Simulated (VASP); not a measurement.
Wanted: the native input for a VASP 6.6.1 run.

```yaml
Task: single point
Functional: LDA
Potentials_or_basis: VASP PAW LDA potentials, release 64 (Be)
Cutoff: 600 eV
k_mesh: 17 × 17 × 17
Occupations: gaussian, width 0.05 eV
Spin: no spin polarisation
Dipole_correction: no
Further_INCAR_settings: ALGO = Normal; EDIFF = 1e-06; NBANDS = 9
```

The structure of Be lies in POSCAR:

```
Be
1.0
    0.0000000000      2.4249149938      2.4249149938
    2.4249149938      0.0000000000      2.4249149938
    2.4249149938      2.4249149938      0.0000000000
Be
2
Direct
    0.0000000000      0.0000000000      0.0000000000
    0.2500000000      0.2500000000      0.2500000000
```

This isn't the form of Be at room conditions, which is hcp.

One way to write it, as run:

INCAR

```
SYSTEM = Be
ALGO = Normal ; EDIFF = 1E-6
ENCUT = 600 ; GGA = CA
GGA_COMPAT = .False. ; ISIF = 2
ISMEAR = 0 ; LASPH = .True.
LCHARG = .True. ; LELF = .True.
LREAL = .False. ; LVHAR = .True.
LWAVE = .False. ; NBANDS = 9
NELM = 120 ; PREC = Accurate
SIGMA = 0.05
```

KPOINTS

```
k-points
0
Gamma
  17 17 17
  0 0 0
```

Potentials or basis: VASP PAW LDA potentials, release 64 (Be).

Launch:

```sh
$ cat potpaw_LDA.64/Be/POTCAR > POTCAR
$ mpirun -np 1 vasp_std > vasp.out
```

It gave:

```json
{
  "Pressure": "-0.5 GPa",
  "Band gap on the k mesh": "zero (bands 2 and 3 overlap by 6.25 eV)"
}
```

Wall time 22 s on 1 thread of Intel Xeon 8481C (shared host), peak memory 0.16 GiB.
